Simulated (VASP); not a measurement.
# BiTe4 (Im-3m) in VASP: further runs

BiTe4 is run at these levels: PBE; tasks: relaxation of cell and atoms.

All numbers are computed with VASP 6.6.1; they aren't measurements. Logs are shortened: lines on timing, memory, paths and dates and some standing lists are left out, and cuts for length are marked.

## 1. The cell of the first run

The structure is cubic, space group Im-3m (No. 229). The conventional cell has a = 6.874 Å, b = 6.874 Å, c = 6.874 Å, α = 90.00°, β = 90.00°, γ = 90.00°. Within 3.9 Å of Bi (site symmetry m-3m) lie 8 Te at 2.98 Å. Within 3.9 Å of Te (site symmetry -3m) lie 2 Bi at 2.98 Å and 6 Te at 3.44 Å.

The cell was generated, and may not be a known phase.

## 2. Relaxation of cell and atoms, PBE

The input, INCAR:

```
SYSTEM = BiTe4
PREC = Accurate
ENCUT = 600
EDIFF = 1E-6
ISMEAR = 0
SIGMA = 0.1
LREAL = .False.
LASPH = .True.
NELM = 100
ALGO = Normal
ISIF = 3
LWAVE = .False.
LCHARG = .False.
GGA = PE
IBRION = 2
NSW = 90
EDIFFG = -0.04
```

The input, KPOINTS:

```
Automatic mesh
0
Gamma
  4 4 4
  0 0 0
```

The input, POSCAR:

```
BiTe4
1.0
   -3.4370013000      3.4370013000      3.4370013000
    3.4370013000     -3.4370013000      3.4370013000
    3.4370013000      3.4370013000     -3.4370013000
Bi Te
1 4
Direct
    0.0000000000      0.0000000000      0.0000000000
    0.5000000000      0.5000000000      0.5000000000
    0.5000000000      0.0000000000      0.0000000000
    0.0000000000      0.0000000000      0.5000000000
    0.0000000000      0.5000000000      0.0000000000
```

Potentials or basis: VASP PAW PBE potentials, release 64 (Bi_d, Te).

Launch:

```sh
cat potpaw_PBE.64/Bi_d/POTCAR potpaw_PBE.64/Te/POTCAR > POTCAR
mpirun -np 1 vasp_std > vasp.out
```

OUTCAR:

```text
SYSTEM = BiTe4
   PREC = Accurate
   ENCUT = 600
   EDIFF = 1E-6
   ISMEAR = 0
   LREAL = .False.
   LASPH = .True.
   NELM = 100
   ISIF = 3
   GGA = PE
   IBRION = 2
   NSW = 90
   EDIFFG = -0.04

 ion  position               nearest neighbor table
   1  0.000  0.000  0.000-   2 2.98   3 2.98   4 2.98   5 2.98   4 2.98   5 2.98   3 2.98   2 2.98

   2  0.500  0.500  0.500-   1 2.98   1 2.98   4 3.44   5 3.44   3 3.44   5 3.44   4 3.44   3 3.44

   3  0.500  0.000  0.000-   1 2.98   1 2.98   4 3.44   5 3.44   2 3.44   2 3.44   4 3.44   5 3.44

   4  0.000  0.000  0.500-   1 2.98   1 2.98   3 3.44   5 3.44   2 3.44   5 3.44   3 3.44   2 3.44

   5  0.000  0.500  0.000-   1 2.98   1 2.98   3 3.44   4 3.44   2 3.44   4 3.44   2 3.44   3 3.44

  LATTYP: Found a body centered cubic cell.
 ALAT       =     6.8740026000

  Lattice vectors:

 A1 = (  -3.4370013000,   3.4370013000,   3.4370013000)
 A2 = (   3.4370013000,  -3.4370013000,   3.4370013000)
 A3 = (   3.4370013000,   3.4370013000,  -3.4370013000)

Analysis of symmetry for initial positions (statically):
=====================================================================
 Subroutine PRICEL returns:
 Original cell was already a primitive cell.

 Routine SETGRP: Setting up the symmetry group for a
 body centered cubic supercell.

 Subroutine GETGRP returns: Found 48 space group operations
 (whereof 48 operations were pure point group operations)
 out of a pool of 48 trial point group operations.

The static configuration has the point symmetry O_h .

Analysis of symmetry for dynamics (positions and initial velocities):
=====================================================================
 Subroutine PRICEL returns:
 Original cell was already a primitive cell.

 Routine SETGRP: Setting up the symmetry group for a
 body centered cubic supercell.

 Subroutine GETGRP returns: Found 48 space group operations
 (whereof 48 operations were pure point group operations)
 out of a pool of 48 trial point group operations.

The dynamic configuration has the point symmetry O_h .

 Subroutine INISYM returns: Found 48 space group operations
 (whereof 48 operations are pure point group operations),
 and found     1 'primitive' translations

----------------------------------------------------------------------------------------

                                     Primitive cell

  volume of cell :     162.4049

  direct lattice vectors                    reciprocal lattice vectors
    -3.437001300  3.437001300  3.437001300     0.000000000  0.145475651  0.145475651
     3.437001300 -3.437001300  3.437001300     0.145475651  0.000000000  0.145475651
     3.437001300  3.437001300 -3.437001300     0.145475651  0.145475651  0.000000000

  length of vectors
     5.953060877  5.953060877  5.953060877     0.205733638  0.205733638  0.205733638

  position of ions in fractional coordinates (direct lattice)
     0.000000000  0.000000000  0.000000000
     0.500000000  0.500000000  0.500000000
     0.500000000  0.000000000  0.000000000
     0.000000000  0.000000000  0.500000000
     0.000000000  0.500000000  0.000000000

  ion indices of the primitive-cell ions
   primitive index   ion index
                 1           1
                 2           2
                 3           3
                 4           4
                 5           5

----------------------------------------------------------------------------------------

 KPOINTS: Automatic mesh

Automatic generation of k-mesh.
 Grid dimensions read from file:
 generate k-points for:    4    4    4

 Generating k-lattice:

  Cartesian coordinates                     Fractional coordinates (reciprocal lattice)
     0.000000000  0.036368913  0.036368913     0.250000000  0.000000000  0.000000000
     0.036368913  0.000000000  0.036368913     0.000000000  0.250000000  0.000000000
     0.036368913  0.036368913  0.000000000     0.000000000  0.000000000  0.250000000

  Length of vectors
     0.051433409  0.051433409  0.051433409

  Shift w.r.t. Gamma in fractional coordinates (k-lattice)
     0.000000000  0.000000000  0.000000000

 Subroutine IBZKPT returns following result:
 ===========================================

 Found      8 irreducible k-points:

 Following reciprocal coordinates:
            Coordinates               Weight
  0.000000  0.000000  0.000000      1.000000
  0.250000  0.000000  0.000000     12.000000
  0.500000  0.000000  0.000000      6.000000
  0.250000  0.250000  0.000000     24.000000
  0.250000  0.250000  0.250000      2.000000
 -0.250000  0.250000  0.250000      6.000000
  0.500000  0.500000  0.250000     12.000000
  0.500000  0.500000  0.500000      1.000000
   k-points           NKPTS =      8   k-points in BZ     NKDIM =      8   number of bands    NBANDS=     23
   number of dos      NEDOS =    301   number of ions     NIONS =      5
   total plane-waves  NPLWV = 110592
   dimension x,y,z NGX =    48 NGY =   48 NGZ =   48
   dimension x,y,z NGXF=    96 NGYF=   96 NGZF=   96
   ions per type =               1   4
   NGX,Y,Z   is equivalent  to a cutoff of  13.40, 13.40, 13.40 a.u.
   NGXF,Y,Z  is equivalent  to a cutoff of  26.81, 26.81, 26.81 a.u.
 SYSTEM =  BiTe4
   PREC   = accura    normal or accurate (medium, high low for compatibility)
   ISTART =      0    job   : 0-new  1-cont  2-samecut
   ICHARG =      2    charge: 1-file 2-atom 10-const
   ISPIN  =      1    spin polarized calculation?
   LNONCOLLINEAR =      F non collinear calculations
   LSORBIT =      F    spin-orbit coupling
   LASPH  =      T    aspherical Exc in radial PAW
   ENCUT  =  600.0 eV  44.10 Ry    6.64 a.u.  11.89 11.89 11.89*2*pi/ulx,y,z
   NELM   =    100;   NELMIN=  2; NELMDL= -5     # of ELM steps
   EDIFF  = 0.1E-05   stopping-criterion for ELM
   LREAL  =      F    real-space projection
   EDIFFG = -.4E-01   stopping-criterion for IOM
   NSW    =     90    number of steps for IOM
   IBRION =      2    ionic relax: 0-MD 1-quasi-New 2-CG
   NFREE  =      1    steps in history (QN), initial steepest desc. (CG)
   ISIF   =      3    stress and relaxation
   ISYM   =      2    0-nonsym 1-usesym 2-fastsym
   POTIM  = 0.5000    time-step for ionic-motion
   TEBEG  =    0.0;   TEEND  =   0.0 temperature during run
   PSTRESS=    0.0 pullay stress
   NELECT =      39.0000    total number of electrons
   NUPDOWN=      -1.0000    fix difference up-down
   EMIN   =  10.00;   EMAX   =-10.00  energy-range for DOS
   EFERMI =   0.00;   METHOD = LEGACY
   ISMEAR =     0;   SIGMA  =   0.10  broadening in eV -4-tet -1-fermi 0-gaus
   EFERMI_NEDOS =   21; number of points for ismear=-14 and -15
   IALGO  =     38    algorithm
   IMIX   =      4    mixing-type and parameters
     AMIX     =   0.40;   BMIX     =  1.00
     AMIX_MAG =   1.60;   BMIX_MAG =  1.00
  volume/ion in A,a.u.               =      32.48       219.19
  Fermi-wavevector in a.u.,A,eV,Ry     =   1.017568  1.922924 14.088073  1.035444
  Thomas-Fermi vector in A             =   2.150976
   LORBIT       =      0    0 simple, 1 ext, 2 COOP (PROOUT), +10 PAW based schemes
   GGA     = PE    functional components
   LHFCALC =     F    Hartree Fock is set to
   AEXX    =    0.0000 exact exchange contribution
   IVDW    =     0    specifies the selected vdW correction
   LEPSILON=     F    determine dielectric tensor
   LRPA    =     F    only Hartree local field effects (RPA)
 conjugate gradient relaxation of ions
 non-spin polarized calculation
 Gauss-broadening in eV      SIGMA  =   0.10
  energy-cutoff  :      600.00
  volume of cell :      162.40
 maximum number of plane-waves:      5430
   NGX = 23   NGY = 23   NGZ = 23

--------------------------------------- Ionic step        1  -------------------------------------------

 number of electron      39.0000003 magnetization

 Free energy of the ion-electron system (eV)
  ---------------------------------------------------
  ext. energy  EPLUGINS =         0.00000000
  ---------------------------------------------------
  free energy    TOTEN  =       -14.01333749 eV

  energy without entropy =      -13.98130322  energy(sigma->0) =      -13.99732036

 E-fermi :   6.3363     XC(G=0):  -9.3227

 val. band max:        6.2959160372   @ k =   0.2500   0.2500   0.0000
 cond. band min:       6.3762223231   @ k =   0.0000   0.0000   0.0000
 fundamental gap:      0.0803062859
 Fermi energy:         6.3363159733

 k-point     1 :       0.0000    0.0000    0.0000
  band No.  band energies     occupation
      1     -16.7647      2.00000
      2     -16.7647      2.00000
      3     -16.7647      2.00000
      4     -16.7123      2.00000
      5     -16.7123      2.00000
      6      -7.7783      2.00000
[... 15 lines left out ...]
     22       8.7668      0.00000
     23       8.8489      0.00000
[... 241 lines left out ...]
 POSITION                                       TOTAL-FORCE (eV/Angst)
 -----------------------------------------------------------------------------------
      3.71339      3.71339     -3.71339         0.000000      0.000000     -0.000000
      1.85670      1.85670      1.85670         0.000000     -0.000000      0.000000
      5.57009      1.85670      1.85670        -0.000000     -0.000000      0.000000
      1.85670      1.85670     -1.85670        -0.000000      0.000000     -0.000000
     -1.85670      1.85670      5.57009         0.000000      0.000000      0.000000
 -----------------------------------------------------------------------------------
    total drift:                                0.000000      0.000000     -0.000000

  FREE ENERGIE OF THE ION-ELECTRON SYSTEM (eV)
  ---------------------------------------------------
  free  energy   TOTEN  =       -14.4930172967 eV

  energy  without entropy=      -14.4533634679  energy(sigma->0) =      -14.47319038

--------------------------------------- Ionic step        3  -------------------------------------------

 number of electron      39.0000003 magnetization

 Free energy of the ion-electron system (eV)
  ---------------------------------------------------
  ext. energy  EPLUGINS =         0.00000000
  ---------------------------------------------------
  free energy    TOTEN  =       -14.61488562 eV

  energy without entropy =      -14.57696744  energy(sigma->0) =      -14.59592653

 E-fermi :   4.5225     XC(G=0):  -8.6506

 val. band max:        4.4738520237   @ k =   0.2500   0.2500   0.0000
 cond. band min:       4.5936253524   @ k =   0.2500   0.0000   0.0000
 fundamental gap:      0.1197733286
 Fermi energy:         4.5224561453

 k-point     1 :       0.0000    0.0000    0.0000
  band No.  band energies     occupation
      1     -18.4465      2.00000
      2     -18.4465      2.00000
      3     -18.4465      2.00000
      4     -18.4215      2.00000
      5     -18.4215      2.00000
      6      -8.4717      2.00000
[... 15 lines left out ...]
     22       6.4705      0.00000
     23       7.6087      0.00000
[... 202 lines left out ...]
 POSITION                                       TOTAL-FORCE (eV/Angst)
 -----------------------------------------------------------------------------------
      0.00000     -0.00000      0.00000        -0.000000     -0.000000      0.000000
      1.80889      1.80889      1.80889        -0.000000      0.000000     -0.000000
     -1.80889      1.80889      1.80889        -0.000000     -0.000000      0.000000
      1.80889      1.80889     -1.80889         0.000000     -0.000000     -0.000000
      1.80889     -1.80889      1.80889        -0.000000     -0.000000      0.000000
 -----------------------------------------------------------------------------------
    total drift:                                0.000000      0.000000     -0.000000

  FREE ENERGIE OF THE ION-ELECTRON SYSTEM (eV)
  ---------------------------------------------------
  free  energy   TOTEN  =       -14.6148856236 eV

  energy  without entropy=      -14.5769674376  energy(sigma->0) =      -14.59592653

 reached required accuracy - stopping structural energy minimisation
```

It took 3.8 min on 1 thread of Intel Xeon 8259CL, shared host; peak memory 0.35 GiB.

Results:

* Free energy: -14.6149 eV
* Relaxed volume: 37.88 Å³/atom
* Relaxed cell: a = 6.266 Å, b = 6.266 Å, c = 6.266 Å, α = 109.47°, β = 109.47°, γ = 109.47°
* Space group after relaxing (to 0.1 Å): Im-3m (No. 229)
* Energy gained by relaxing: 120.3 meV/atom
* Ionic steps: 3
* Pressure after relaxing: 0.1 GPa
* Band gap on the k mesh: zero (an odd number of electrons rules out a gap without spin polarisation)

Step by step:
```
step  energy change (eV)  largest force (eV/Å)  pressure (GPa)  volume (Å³)
   1              0.0000                0.0000            8.22       162.40
   2             -0.4797                0.0000           -2.38       204.82
   3             -0.6015                0.0000            0.05       189.40
```

Final structure:
```cif
data_structure
_symmetry_space_group_name_H-M 'P 1'
_symmetry_Int_Tables_number 1
_cell_length_a 6.2662
_cell_length_b 6.2662
_cell_length_c 6.2662
_cell_angle_alpha 109.471
_cell_angle_beta 109.471
_cell_angle_gamma 109.471
_cell_volume 189.40
loop_
_atom_site_label
_atom_site_type_symbol
_atom_site_fract_x
_atom_site_fract_y
_atom_site_fract_z
_atom_site_occupancy
Bi1 Bi 0.00000 0.00000 0.00000 1
Te1 Te 0.50000 0.50000 0.50000 1
Te2 Te 0.50000 0.00000 0.00000 1
Te3 Te 0.00000 0.00000 0.50000 1
Te4 Te 0.00000 0.50000 0.00000 1
```

Levels at points of the mesh, in eV from the Fermi level:
```
           k point  band 15  band 16  band 17  band 18  band 19  band 20  band 21  band 22  band 23
(0.00, 0.00, 0.00)    -2.87    -2.87     0.09     0.09     0.09     1.02     1.95     1.95     3.09
(0.50, 0.00, 0.00)    -1.82    -1.68    -1.45    -0.92    -0.83    -0.80     0.17     0.86     1.03
(0.50, 0.50, 0.50)    -2.41    -1.16    -0.10    -0.10    -0.10     0.80     0.80     0.80     1.30
```

Caveat: the volume moved by over 15 % at a fixed basis, so the end points are rough; spin-orbit coupling is left out, which moves the levels of the heavy elements; an odd number of electrons without spin polarisation forces a metal; a magnetic or distorted state may lie lower.

## 3. Relaxation of cell and atoms, PBE

This run uses another cell than the first one, of 37.86 Å³/atom.

The input, INCAR:

```
ALGO = Normal
EDIFF = 1E-6
EDIFFG = -0.01
ENCUT = 600
GGA = PE
IBRION = 2
ISIF = 3
ISMEAR = 0
LASPH = True
LCHARG = False
LREAL = False
LWAVE = False
NELM = 80
NSW = 100
PREC = Accurate
SIGMA = 0.1
```

The input, KPOINTS:

```
k-points
0
Gamma
  8 8 8
```

Changes to POSCAR since step 2:

```diff
@@ -2,5 +2,5 @@
 1.0
-   -3.4370013000      3.4370013000      3.4370013000
-    3.4370013000     -3.4370013000      3.4370013000
-    3.4370013000      3.4370013000     -3.4370013000
+   -3.6170169471      3.6170169471      3.6170169471
+    3.6170169471     -3.6170169471      3.6170169471
+    3.6170169471      3.6170169471     -3.6170169471
 Bi Te
```

Potentials or basis: VASP PAW PBE potentials, release 64 (Bi_d, Te).

Launch:

```sh
cat potpaw_PBE.64/Bi_d/POTCAR potpaw_PBE.64/Te/POTCAR > POTCAR
mpirun -np 1 vasp_std > vasp.out
```

It took 11 min on 1 thread of Intel Xeon 8259CL, shared host; peak memory 0.46 GiB.

The run converged. Its results:

```yaml
Free_energy: -14.7442 eV
Relaxed_volume: 37.67 Å³/atom
Relaxed_cell: a = 6.254 Å, b = 6.254 Å, c = 6.254 Å, α = 109.47°, β = 109.47°, γ = 109.47°
Space_group_after_relaxing_to_0.1_Å: Im-3m (No. 229)
Energy_gained_by_relaxing: 0.1 meV/atom
Ionic_steps: 3
Pressure_after_relaxing: 0.0 GPa
Band_gap_on_the_k_mesh: zero (an odd number of electrons rules out a gap without spin polarisation)
```

The path:
```tsv
step	energy change (eV)	largest force (eV/Å)	pressure (GPa)	volume (Å³)
1	0.0000	0.0000	-0.19	189.28
2	-0.0005	0.0000	0.06	188.06
3	-0.0006	0.0000	0.00	188.34
```

Final structure:
```yaml
crystal:
  lattice:
    - [-3.61097, 3.61097, 3.61097]
    - [3.61097, -3.61097, 3.61097]
    - [3.61097, 3.61097, -3.61097]
  atoms:
    - { symbol: Bi, position: [0.00000, 0.00000, 0.00000] }
    - { symbol: Te, position: [0.50000, 0.50000, 0.50000] }
    - { symbol: Te, position: [0.50000, 0.00000, 0.00000] }
    - { symbol: Te, position: [0.00000, 0.00000, 0.50000] }
    - { symbol: Te, position: [0.00000, 0.50000, 0.00000] }
```

Levels at points of the mesh, in eV from the Fermi level:
```tsv
k point	band 15	band 16	band 17	band 18	band 19	band 20	band 21	band 22	band 23
(0.00, 0.00, 0.00)	-2.99	-2.99	-0.01	-0.01	-0.01	0.93	1.87	1.87	2.96
(0.50, 0.00, 0.00)	-1.93	-1.79	-1.56	-1.03	-0.93	-0.91	0.03	0.77	0.95
(0.50, 0.50, 0.50)	-2.52	-1.26	-0.24	-0.24	-0.24	0.71	0.71	0.71	1.21
```

Caveat: spin-orbit coupling is left out, which moves the levels of the heavy elements; an odd number of electrons without spin polarisation forces a metal; a magnetic or distorted state may lie lower.

The gap in the log of VASP goes by the Fermi energy; the results here count the filled bands.